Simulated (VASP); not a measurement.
Al6O:

```
Al O
1.0
     4.95764    0.00000    0.00000
    -2.47882    4.29344    0.00000
     0.00000    0.00000    5.60229
Al O
6 1
Direct
  0.35501 0.17461 0.27627
  0.82539 0.18041 0.27627
  0.81959 0.64499 0.27627
  0.82539 0.64499 0.72373
  0.81959 0.17461 0.72373
  0.35501 0.18041 0.72373
  0.00000 0.00000 0.00000
```

The cell was generated, and may not be a known phase.

```yaml
Program: VASP 6.6.1
Task: relaxation of cell and atoms
Functional: PBE
Potentials_or_basis: VASP PAW PBE potentials, release 64 (Al, O)
Cutoff: 600 eV
k_mesh: 4 × 4 × 3
Occupations: gaussian, width 0.2 eV
Spin: no spin polarisation
```

At the start: pressure 18.4 GPa; volume 17.04 Å³/atom.

How do energy, volume and symmetry change on relaxing?

Over 8 steps the energy falls by 319.6 meV/atom and the volume is 21.23 Å³/atom (+24.6 %); space group P-6m2 (No. 187, to 0.1 Å) before and after.

Step by step:
```csv
step,energy change (eV),largest force (eV/Å),pressure (GPa),volume (Å³)
1,0.0000,2.8509,18.36,119.25
2,-1.9698,0.6607,-1.92,156.18
3,-2.0601,0.5704,0.34,147.10
4,-2.0602,0.5730,0.16,147.70
5,-2.1545,0.3857,-0.33,149.05
6,-2.2157,0.2186,-0.78,150.93
7,-2.2180,0.2322,-0.85,151.34
8,-2.2375,0.0465,0.23,148.58
```

Final structure:
```xyz
7
Lattice="5.3007 0.0000 0.0000 -2.6503 4.5905 0.0000 0.0000 0.0000 6.1063" Properties=species:S:1:pos:R:3 pbc="T T T"
Al    1.3521    0.7528    1.5477
Al    3.9727    0.7945    1.5477
Al    2.6263    3.0432    1.5477
Al    2.6744    3.0432    4.5585
Al    3.9486    0.7528    4.5585
Al    1.3280    0.7945    4.5585
O     0.0000    0.0000    6.1063
```

Caveat: the k points lie up to 0.34 Å⁻¹ apart in the final cell, too coarse for converged energies and pressures of a metal; the volume moved by over 15 % at a fixed basis, so the end points are rough; the relaxation stopped at a loose force limit of 0.08 eV/Å, so its end isn't a converged minimum.

The PBE cell relaxation behind this (7 atoms in its input) took 3.2 min of wall time on one MPI rank of Intel Xeon 8481C. Launch command: `mpirun -np 1 vasp_std > vasp.out`. The host was shared, so the time is rough.
